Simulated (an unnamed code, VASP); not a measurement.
# One calculation of ZrN, two programs

```
CELL_PARAMETERS angstrom
3.24925 0.00000 0.00000
0.00000 3.24925 0.00000
0.00000 0.00000 25.48782
ATOMIC_POSITIONS crystal
Zr 0.00000 0.00000 0.27979
Zr 0.50000 0.50000 0.36592
Zr 0.00000 0.00000 0.45344
Zr 0.50000 0.50000 0.54656
Zr 0.00000 0.00000 0.63408
Zr 0.50000 0.50000 0.72021
N 0.50000 0.50000 0.27242
N 0.00000 0.00000 0.36388
N 0.50000 0.50000 0.45686
N 0.00000 0.00000 0.54314
N 0.50000 0.50000 0.63612
N 0.00000 0.00000 0.72758
```

Alike in both runs: task single point; functional PBE; k mesh 20 × 20 × 1; occupations methfessel-paxton of order 1, width 0.1 eV; no spin polarisation.

|  | VASP | unnamed code |
| --- | --- | --- |
| version | VASP 6.6.1 | unnamed code |
| potentials or method | VASP PAW PBE potentials, release 64 (Zr_sv, N), cutoff 520 eV | scalar-relativistic, plane waves, PAW |
| valence electrons in the cell | 102 | 102 |

```tsv
	VASP	unnamed code	unnamed code less VASP
gap on the k mesh at the Fermi level (eV)	none	none	-
rms of the force components (eV/Å)	0.017	0.015	-0.0019
```

A gap of «none» marks a metal or a gap that the smearing closes. With one functional, cell and mesh, what is left measures potentials, basis and numerics. The unnamed code's warnings: vacuum below fermi, vacuum density over bound, xc potential rough in thin density.

How long it took:

- unnamed code: 67 s of wall time on 4 threads of an Intel Xeon Platinum 8259CL (Skylake/Cascade Lake), started by `dft run input.yaml --threads 4 --pin off --max-ram 10240MiB --backend cpu --events-out ev --progress --plain --runs-dir out`.

Each run was timed once on a shared host, so it is rough. A run may also have computed things that aren't shown. The unnamed code was a development build.
